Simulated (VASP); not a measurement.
# Zr7B (R-3) in VASP: notebook

Zr7B is run at these levels: PBE; tasks: single point.

Program: VASP 6.6.1. These are calculated values, not measurements. Logs are shortened: lines on timing, memory, paths and dates and some standing lists are left out, and cuts for length are marked.

### Step 1. The cell of the first run

It takes space group R-3 (No. 148, trigonal). Conventional cell: a = 8.708 Å, b = 8.708 Å, c = 8.025 Å, α = 90.00°, β = 90.00°, γ = 120.00°. Zr (site symmetry 1) has 1 B at 2.35 Å and 12 Zr at 3.22 to 3.38 Å within 3.4 Å. Within 4.3 Å of Zr (site symmetry -3) lie 12 Zr at 3.24 to 3.30 Å and 2 B at 4.01 Å. Within 3.1 Å of B (site symmetry -3) lie 6 Zr at 2.35 Å.

### Step 2. Single point, PBE (with an interstitial atom)

Contents of INCAR:

```
SYSTEM = Zr7B
ALGO = Normal
EDIFF = 1E-6
ENCUT = 500
GGA = PE
GGA_COMPAT = .False.
ISIF = 2
ISMEAR = 0
LASPH = .True.
LCHARG = .False.
LREAL = .False.
LWAVE = .False.
NBANDS = 54
NELM = 120
PREC = Accurate
SIGMA = 0.1
```

Contents of KPOINTS:

```
k-points
0
Gamma
  3 3 3
  0 0 0
```

Contents of POSCAR:

```
Zr7B
1.0
    4.3538679207      2.5137068160      2.6750670406
   -4.3538679207      2.5137068160      2.6750670406
    0.0000000000     -5.0274136321      2.6750670406
Zr B
7 1
Direct
    0.7788923341      0.6439270562      0.0766825830
    0.0766825830      0.7788923341      0.6439270562
    0.3560729438      0.9233174170      0.2211076659
    0.9233174170      0.2211076659      0.3560729438
    0.2211076659      0.3560729438      0.9233174170
    0.6439270562      0.0766825830      0.7788923341
    0.5000000000      0.5000000000      0.5000000000
    0.0000000000      0.0000000000      0.0000000000
```

Potentials or basis: VASP PAW PBE potentials, release 64 (Zr_sv, B).

On the command line:

```console
cat potpaw_PBE.64/Zr_sv/POTCAR potpaw_PBE.64/B/POTCAR > POTCAR
mpirun -np 1 vasp_std > vasp.out
```

OUTCAR:

```text
SYSTEM = Zr7B
   EDIFF = 1E-6
   ENCUT = 500
   GGA = PE
   ISIF = 2
   ISMEAR = 0
   LASPH = .True.
   LREAL = .False.
   NELM = 120
   PREC = Accurate

 ion  position               nearest neighbor table
   1  0.779  0.644  0.077-   8 2.35   5 3.22   7 3.24   3 3.24   4 3.24   6 3.28   2 3.28   7 3.30
                             3 3.30   4 3.30   6 3.34   2 3.34   5 3.38
   2  0.077  0.779  0.644-   8 2.35   4 3.22   7 3.24   5 3.24   3 3.24   6 3.28   1 3.28   7 3.30
                             5 3.30   3 3.30   6 3.34   1 3.34   4 3.38
   3  0.356  0.923  0.221-   8 2.35   6 3.22   7 3.24   1 3.24   2 3.24   4 3.28   5 3.28   7 3.30
                             1 3.30   2 3.30   4 3.34   5 3.34   6 3.38
   4  0.923  0.221  0.356-   8 2.35   2 3.22   7 3.24   1 3.24   6 3.24   3 3.28   5 3.28   7 3.30
                             1 3.30   6 3.30   3 3.34   5 3.34   2 3.38
   5  0.221  0.356  0.923-   8 2.35   1 3.22   7 3.24   6 3.24   2 3.24   3 3.28   4 3.28   7 3.30
                             6 3.30   2 3.30   3 3.34   4 3.34   1 3.38
   6  0.644  0.077  0.779-   8 2.35   3 3.22   7 3.24   5 3.24   4 3.24   2 3.28   1 3.28   7 3.30
                             5 3.30   4 3.30   2 3.34   1 3.34   3 3.38
   7  0.500  0.500  0.500-   2 3.24   4 3.24   3 3.24   6 3.24   5 3.24   1 3.24   2 3.30   4 3.30
                             3 3.30   6 3.30   1 3.30   5 3.30
   8  0.000  0.000  0.000-   1 2.35   5 2.35   3 2.35   6 2.35   2 2.35   4 2.35

  LATTYP: Found a trigonal (rhomboedric) cell.
 ALAT       =     5.6948109275
 COS(alpha) =    -0.1690198255

  Lattice vectors:

 A1 = (   4.3538679207,   2.5137068160,   2.6750670406)
 A2 = (  -4.3538679207,   2.5137068160,   2.6750670406)
 A3 = (   0.0000000000,  -5.0274136321,   2.6750670406)

Analysis of symmetry for initial positions (statically):
=====================================================================
 Subroutine PRICEL returns:
 Original cell was already a primitive cell.

 Routine SETGRP: Setting up the symmetry group for a
 trigonal (rhombohedral) supercell.

 Subroutine GETGRP returns: Found  6 space group operations
 (whereof  6 operations were pure point group operations)
 out of a pool of 12 trial point group operations.

The static configuration has the point symmetry S_6 .

Analysis of symmetry for dynamics (positions and initial velocities):
=====================================================================
 Subroutine PRICEL returns:
 Original cell was already a primitive cell.

 Routine SETGRP: Setting up the symmetry group for a
 trigonal (rhombohedral) supercell.

 Subroutine GETGRP returns: Found  6 space group operations
 (whereof  6 operations were pure point group operations)
 out of a pool of 12 trial point group operations.

The dynamic configuration has the point symmetry S_6 .

 Subroutine INISYM returns: Found  6 space group operations
 (whereof  6 operations are pure point group operations),
 and found     1 'primitive' translations

----------------------------------------------------------------------------------------

                                     Primitive cell

  volume of cell :     175.6612

  direct lattice vectors                    reciprocal lattice vectors
     4.353867921  2.513706816  2.675067041     0.114840415  0.066303145  0.124607469
    -4.353867921  2.513706816  2.675067041    -0.114840415  0.066303145  0.124607469
     0.000000000 -5.027413632  2.675067041     0.000000000 -0.132606289  0.124607469

  length of vectors
     5.694810927  5.694810927  5.694810927     0.181965517  0.181965517  0.181965517

  position of ions in fractional coordinates (direct lattice)
     0.778892334  0.643927056  0.076682583
     0.076682583  0.778892334  0.643927056
     0.356072944  0.923317417  0.221107666
     0.923317417  0.221107666  0.356072944
     0.221107666  0.356072944  0.923317417
     0.643927056  0.076682583  0.778892334
     0.500000000  0.500000000  0.500000000
     0.000000000  0.000000000  0.000000000

  ion indices of the primitive-cell ions
   primitive index   ion index
                 1           1
                 2           2
                 3           3
                 4           4
                 5           5
                 6           6
                 7           7
                 8           8

----------------------------------------------------------------------------------------

 KPOINTS: k-points

Automatic generation of k-mesh.
 Grid dimensions read from file:
 generate k-points for:    3    3    3

 Generating k-lattice:

  Cartesian coordinates                     Fractional coordinates (reciprocal lattice)
     0.038280138  0.022101048  0.041535823     0.333333333  0.000000000 -0.000000000
    -0.038280138  0.022101048  0.041535823     0.000000000  0.333333333 -0.000000000
     0.000000000 -0.044202096  0.041535823     0.000000000  0.000000000  0.333333333

  Length of vectors
     0.060655172  0.060655172  0.060655172

  Shift w.r.t. Gamma in fractional coordinates (k-lattice)
     0.000000000  0.000000000  0.000000000

 Subroutine IBZKPT returns following result:
 ===========================================

 Found      6 irreducible k-points:

 Following reciprocal coordinates:
            Coordinates               Weight
  0.000000  0.000000  0.000000      1.000000
  0.333333  0.000000  0.000000      6.000000
  0.333333  0.333333  0.000000      6.000000
 -0.333333  0.333333  0.000000      6.000000
  0.333333  0.333333  0.333333      2.000000
 -0.333333  0.333333  0.333333      6.000000
   k-points           NKPTS =      6   k-points in BZ     NKDIM =      6   number of bands    NBANDS=     54
   number of dos      NEDOS =    301   number of ions     NIONS =      8
   total plane-waves  NPLWV =  74088
   dimension x,y,z NGX =    42 NGY =   42 NGZ =   42
   dimension x,y,z NGXF=    84 NGYF=   84 NGZF=   84
   ions per type =               7   1
   NGX,Y,Z   is equivalent  to a cutoff of  12.26, 12.26, 12.26 a.u.
   NGXF,Y,Z  is equivalent  to a cutoff of  24.52, 24.52, 24.52 a.u.
 SYSTEM =  Zr7B
   PREC   = accura    normal or accurate (medium, high low for compatibility)
   ISTART =      0    job   : 0-new  1-cont  2-samecut
   ICHARG =      2    charge: 1-file 2-atom 10-const
   ISPIN  =      1    spin polarized calculation?
   LNONCOLLINEAR =      F non collinear calculations
   LSORBIT =      F    spin-orbit coupling
   LASPH  =      T    aspherical Exc in radial PAW
   ENCUT  =  500.0 eV  36.75 Ry    6.06 a.u.  10.38 10.38 10.38*2*pi/ulx,y,z
   NELM   =    120;   NELMIN=  2; NELMDL= -5     # of ELM steps
   EDIFF  = 0.1E-05   stopping-criterion for ELM
   LREAL  =      F    real-space projection
   EDIFFG = 0.1E-04   stopping-criterion for IOM
   NSW    =      0    number of steps for IOM
   IBRION =     -1    ionic relax: 0-MD 1-quasi-New 2-CG
   NFREE  =      0    steps in history (QN), initial steepest desc. (CG)
   ISIF   =      2    stress and relaxation
   ISYM   =      2    0-nonsym 1-usesym 2-fastsym
   POTIM  = 0.5000    time-step for ionic-motion
   TEBEG  =    0.0;   TEEND  =   0.0 temperature during run
   PSTRESS=    0.0 pullay stress
   NELECT =      87.0000    total number of electrons
   NUPDOWN=      -1.0000    fix difference up-down
   EMIN   =  10.00;   EMAX   =-10.00  energy-range for DOS
   EFERMI =   0.00;   METHOD = LEGACY
   ISMEAR =     0;   SIGMA  =   0.10  broadening in eV -4-tet -1-fermi 0-gaus
   EFERMI_NEDOS =   21; number of points for ismear=-14 and -15
   IALGO  =     38    algorithm
   IMIX   =      4    mixing-type and parameters
     AMIX     =   0.40;   BMIX     =  1.00
     AMIX_MAG =   1.60;   BMIX_MAG =  1.00
  volume/ion in A,a.u.               =      21.96       148.18
  Fermi-wavevector in a.u.,A,eV,Ry     =   1.295257  2.447681 22.826371  1.677691
  Thomas-Fermi vector in A             =   2.426788
   LORBIT       =      0    0 simple, 1 ext, 2 COOP (PROOUT), +10 PAW based schemes
   GGA     = PE    functional components
   LHFCALC =     F    Hartree Fock is set to
   AEXX    =    0.0000 exact exchange contribution
   IVDW    =     0    specifies the selected vdW correction
   LEPSILON=     F    determine dielectric tensor
   LRPA    =     F    only Hartree local field effects (RPA)
 non-spin polarized calculation
 Gauss-broadening in eV      SIGMA  =   0.10
  energy-cutoff  :      500.00
  volume of cell :      175.66
 maximum number of plane-waves:      4475
 NGX is ok and might be reduce to    42

 number of electron      87.0000001 magnetization

 Free energy of the ion-electron system (eV)
  ---------------------------------------------------
  ext. energy  EPLUGINS =         0.00000000
  ---------------------------------------------------
  free energy    TOTEN  =       -66.59860633 eV

  energy without entropy =      -66.53792145  energy(sigma->0) =      -66.56826389

 E-fermi :   8.2590     XC(G=0): -10.9540

 val. band max:        8.2194470742   @ k =   0.3333   0.3333   0.0000
 cond. band min:       8.2915205456   @ k =  -0.3333   0.3333   0.3333
 fundamental gap:      0.0720734714
 Fermi energy:         8.2589922049

 k-point     1 :       0.0000    0.0000    0.0000
  band No.  band energies     occupation
      1     -40.3949      2.00000
      2     -40.2997      2.00000
      3     -40.2300      2.00000
      4     -40.2300      2.00000
      5     -40.2270      2.00000
      6     -40.2270      2.00000
[... 46 lines left out ...]
     53      10.3643      0.00000
     54      10.4428      0.00000

 k-point     2 :       0.3333    0.0000    0.0000
  band No.  band energies     occupation
      1     -40.3822      2.00000
      2     -40.2968      2.00000
      3     -40.2596      2.00000
      4     -40.2384      2.00000
      5     -40.2220      2.00000
      6     -40.2174      2.00000
[... 46 lines left out ...]
     53      10.2472      0.00000
     54      10.3783      0.00000
[... 169 lines left out ...]
     53       9.8921      0.00000
     54      11.0069      0.00000

 k-point     6 :      -0.3333    0.3333    0.3333
  band No.  band energies     occupation
      1     -40.3695      2.00000
      2     -40.2789      2.00000
      3     -40.2521      2.00000
      4     -40.2442      2.00000
      5     -40.2365      2.00000
      6     -40.2330      2.00000
[... 46 lines left out ...]
     53      10.2490      0.00000
     54      10.4911      0.00000

------------------------ aborting loop because EDIFF is reached ----------------------------------------

  FORCE on cell =-STRESS in cart. coord.  units (eV):
  Direction    XX          YY          ZZ          XY          YZ          ZX
  --------------------------------------------------------------------------------------
  -------------------------------------------------------------------------------------
  Total       -0.8212639     -0.8212639     -0.5984908      0.0000002      0.0000000      0.0000000
  in kB       -7.4906162     -7.4906162     -5.4587378      0.0000017      0.0000000      0.0000000
  external PRESSURE =      -6.8133234 kB  Pullay stress =       0.0000000 kB

 VOLUME and BASIS-vectors are now :
 -----------------------------------------------------------------------------
  energy-cutoff  :      500.00
  volume of cell :      175.66
      direct lattice vectors                 reciprocal lattice vectors
     4.353867921  2.513706816  2.675067041     0.114840415  0.066303145  0.124607469
    -4.353867921  2.513706816  2.675067041    -0.114840415  0.066303145  0.124607469
     0.000000000 -5.027413632  2.675067041     0.000000000 -0.132606289  0.124607469

 POSITION                                       TOTAL-FORCE (eV/Angst)
 -----------------------------------------------------------------------------------
      0.58762      3.19104      4.01127        -0.008426     -0.084289      0.026152
     -3.05733     -1.08662      4.01127         0.077210      0.034848      0.026152
     -2.46971      2.10441      4.01393         0.068784     -0.049442     -0.026152
      3.05733      1.08662      4.01393        -0.077210     -0.034848     -0.026152
     -0.58762     -3.19104      4.01393         0.008426      0.084289     -0.026152
      2.46971     -2.10441      4.01127        -0.068784      0.049442      0.026152
      0.00000     -0.00000      4.01260         0.000000      0.000000      0.000000
      0.00000      0.00000      0.00000         0.000000      0.000000      0.000000
 -----------------------------------------------------------------------------------
    total drift:                               -0.000000     -0.000000      0.000000

  FREE ENERGIE OF THE ION-ELECTRON SYSTEM (eV)
  ---------------------------------------------------
  free  energy   TOTEN  =       -66.5986063319 eV

  energy  without entropy=      -66.5379214465  energy(sigma->0) =      -66.56826389
```

It took 74 s on 1 thread of Intel Xeon 8481C, shared host; peak memory 0.27 GiB.

Results:

```
Free energy            : -66.5986 eV
Pressure               : -0.7 GPa
Largest force          : 0.089 eV/Å
Band gap on the k mesh : zero (an odd number of electrons rules out a gap without spin polarisation)
```

Forces in eV/Å, atoms in the order of the input:
```
Zr  -0.008 -0.084  0.026
Zr   0.077  0.035  0.026
Zr   0.069 -0.049 -0.026
Zr  -0.077 -0.035 -0.026
Zr   0.008  0.084 -0.026
Zr  -0.069  0.049  0.026
Zr   0.000  0.000  0.000
B    0.000  0.000  0.000
```

Stress tensor (GPa, compression positive):
```
-0.75  0.00  0.00
 0.00 -0.75  0.00
 0.00  0.00 -0.55
```

Levels at points of the mesh, in eV from the Fermi level:
```csv
k point,band 41,band 42,band 43,band 44,band 45,band 46,band 47,band 48
"(0.00, 0.00, 0.00)",-0.83,-0.49,-0.05,-0.05,0.08,0.08,0.10,1.05
```

Caveat: the k points lie up to 0.38 Å⁻¹ apart, too coarse for converged energies and pressures of a metal; the cell differs from its parent crystal (with an interstitial atom).

### Step 3. Single point, PBE

This run uses another cell than the first one, of 21.78 Å³/atom.

Contents of INCAR:

```
ALGO = Normal
EDIFF = 1E-6
ENCUT = 500
GGA = PE
GGA_COMPAT = False
ISIF = 2
ISMEAR = 0
LASPH = True
LCHARG = False
LREAL = False
LWAVE = False
NBANDS = 54
NELM = 120
PREC = Accurate
SIGMA = 0.2
```

Contents of KPOINTS:

```
k-points
0
Gamma
  6 6 6
```

Contents of POSCAR:

```
Zr7B
1.0
    4.3287794756      2.4992219955      2.6841531484
   -4.3287794756      2.4992219955      2.6841531484
    0.0000000000     -4.9984439910      2.6841531484
Zr B
7 1
Direct
    0.7783306284      0.6433245783      0.0766832312
    0.0766832312      0.7783306284      0.6433245783
    0.3566754217      0.9233167688      0.2216693716
    0.9233167688      0.2216693716      0.3566754217
    0.2216693716      0.3566754217      0.9233167688
    0.6433245783      0.0766832312      0.7783306284
    0.5000000000      0.5000000000      0.5000000000
    1.0000000000      1.0000000000      0.0000000000
```

Potentials or basis: VASP PAW PBE potentials, release 64 (Zr_sv, B).

On the command line:

```console
cat potpaw_PBE.64/Zr_sv/POTCAR potpaw_PBE.64/B/POTCAR > POTCAR
mpirun -np 1 vasp_std > vasp.out
```

Wall time 8 min (1 thread of Oxide Virtual Turin-like, shared host); peak memory 0.37 GiB.

It converged, with:

* Free energy: -66.6952 eV
* Pressure: 0.2 GPa
* Largest force: 0.017 eV/Å
* Band gap on the k mesh: zero (an odd number of electrons rules out a gap without spin polarisation)

Forces on the atoms (eV/Å):
```
Zr   0.003  0.008 -0.015
Zr  -0.009 -0.001 -0.015
Zr  -0.005  0.007  0.015
Zr   0.009  0.001  0.015
Zr  -0.003 -0.008  0.015
Zr   0.005 -0.007 -0.015
Zr   0.000  0.000  0.000
B    0.000  0.000  0.000
```

Levels at points of the mesh, in eV from the Fermi level:
```csv
k point,band 41,band 42,band 43,band 44,band 45,band 46,band 47,band 48
"(0.00, 0.00, 0.00)",-0.83,-0.46,-0.05,-0.05,0.09,0.09,0.11,1.00
"(0.50, 0.00, 0.00)",-0.44,-0.16,0.03,0.09,0.24,0.45,0.63,0.85
"(0.50, 0.50, 0.00)",-0.55,-0.42,-0.36,0.06,0.23,0.35,0.52,0.68
"(0.50, 0.50, 0.50)",-0.97,-0.86,-0.86,-0.39,0.40,0.63,0.63,0.86
```

The gap in the log of VASP goes by the Fermi energy; the results here count the filled bands.